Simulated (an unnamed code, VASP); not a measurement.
## Two plane-wave programs on In2GeS2

File INCAR:

```
PREC = Accurate ; ENCUT = 600
EDIFF = 1E-7 ; ISMEAR = 0
SIGMA = 0.1 ; LREAL = F
LASPH = T ; NELM = 60
ALGO = Normal ; ISIF = 3
LWAVE = F ; LCHARG = F
GGA = PE ; IBRION = 2
NSW = 90 ; EDIFFG = -0.04
```

KPOINTS

```
regular mesh
0
Gamma
  6 6 6
```

The input POSCAR:

```
In2GeS2
1.0
   -2.6201401395      2.6201401395      4.3661289255
    2.6201401395     -2.6201401395      4.3661289255
    2.6201401395      2.6201401395     -4.3661289255
In Ge S
2 1 2
Direct
    0.8401629789      0.8401629789      0.0000000000
    0.1598370211      0.1598370211      0.0000000000
    0.5000000000      0.5000000000      0.0000000000
    0.7500000000      0.2500000000      0.5000000000
    0.2500000000      0.7500000000      0.5000000000
```

Input for the unnamed code:

```yaml
crystal:
  lattice:
    - [-2.6201401395, 2.6201401395, 4.3661289255]
    - [2.6201401395, -2.6201401395, 4.3661289255]
    - [2.6201401395, 2.6201401395, -4.3661289255]
  atoms:
    - { symbol: In, position: [0.8401629789, 0.8401629789, 0.0] }
    - { symbol: In, position: [0.1598370211, 0.1598370211, 0.0] }
    - { symbol: Ge, position: [0.5, 0.5, 0.0] }
    - { symbol: S, position: [0.75, 0.25, 0.5] }
    - { symbol: S, position: [0.25, 0.75, 0.5] }
basis:
  ecutwfc: 420
kpoints:
  mp_grid: { grid: [6, 6, 6] }
hamiltonian:
  xc: pbe
scf:
  occupations: { method: gaussian, width: 0.1 }
  lower_state_search: "off"
output:
  forces: true
  stress: true
  eigenvalues: true
relax:
  adjacent_minimum: "off"
  f_tol: 0.04
  max_steps: 70
  cell: { stress_tol: 0.4 }
```

Alike in both runs: task relaxation of cell and atoms; functional PBE; k mesh 6 × 6 × 6; occupations gaussian, width 0.1 eV; no spin polarisation.

|  | VASP | unnamed code |
| --- | --- | --- |
| version | VASP 6.6.1 | unnamed code |
| potentials or method | VASP PAW PBE potentials, release 64 (In_d, Ge_d, S) | scalar-relativistic, plane waves, PAW |
| plane-wave cutoff (eV) | 600 | 420 |
| valence electrons in the cell | 52 | 52 |

```tsv
	VASP	unnamed code	unnamed code less VASP
gap on the k mesh at the Fermi level, each at its own relaxed structure (eV)	none	none	-
relaxed volume (Å³/atom)	24.01	23.94	-0.072
relaxed length of the cell vector where the two differ most in proportion (Å)	5.698	5.706	+0.0077
```

A gap of «none» marks a metal or a gap that the smearing closes.

How long it took:

|  | unnamed code | VASP |
| --- | --- | --- |
| wall time | 15 s | not given |
| run on | 1 thread | 1 core |
| processor | Intel Xeon 6975P-C (Granite Rapids) | Intel Xeon Platinum 8259CL (Skylake/Cascade Lake) |
| launch command | `dft run input.yaml --threads 1 --pin off --max-ram 2560MiB --backend cpu --events-out ev --progress --plain --runs-dir out` | `mpirun -np 1 vasp_std > vasp.out` |

Each time is that of a single run on a host shared with other jobs, which can slow it. The unnamed code's time covers its whole relaxation, of 4 steps. The unnamed code was a development build.
